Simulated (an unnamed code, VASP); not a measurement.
SnO2: VASP beside the unnamed code

```
Sn O
1.0
     4.92397   -0.03476   -0.08426
    -0.03476    4.78134   -0.12350
    -0.05651   -0.08283    3.27003
Sn O
2 4
Direct
  0.00768 0.01686 0.00564
  0.50003 0.51056 0.50346
  0.32455 0.27982 0.98839
  0.17638 0.80942 0.51318
  0.69098 0.67429 0.99934
  0.80038 0.20905 0.48999
```

Change from the starting cell: all atoms moved at random (sigma 0.06 Å a component), cell strained at random (sigma 0.03).

Alike in both runs: task single point; functional PBE; k mesh 6 × 6 × 8; occupations gaussian, width 0.05 eV; no spin polarisation.

```csv
,VASP,unnamed code
version,VASP 6.6.1,unnamed code
potentials or method,"VASP PAW PBE potentials, release 64 (Sn_d, O)","scalar-relativistic, plane waves, PAW"
plane-wave cutoff (eV),520,420
valence electrons in the cell,52,52
```

```tsv
	VASP	unnamed code	unnamed code less VASP
gap on the k mesh at the Fermi level (eV)	0.55	0.57	+0.014
least direct gap on the mesh (eV)	0.55	0.57	+0.014
pressure (GPa)	-0.6	-1.2	-0.52
traceless stress, the component that is largest in VASP (GPa)	5.26	5.19	-0.077
rms of the force components (eV/Å)	0.864	0.844	-0.0201
```

Atom by atom the forces differ by 0.023 eV/Å (rms over components). The functional is the same, so the differences come from potentials, cutoffs and numerics.

Run times:

|  | VASP | unnamed code |
| --- | --- | --- |
| wall time | not given | 33 s |
| run on | 1 core | 2 threads |
| processor | Intel Xeon Platinum 8488C (Sapphire Rapids) | AMD EPYC (Zen 3) |
| launch command | `mpirun -np 1 vasp_std > vasp.out` | `dft run input.yaml --threads 2 --pin off --max-ram 5120MiB --backend cpu --events-out ev --progress --plain --runs-dir out` |

Each time is that of a single run on a shared host, so it is rough. A run may also have computed things that aren't shown. The unnamed code was a development build. These times show the scale of the cost.
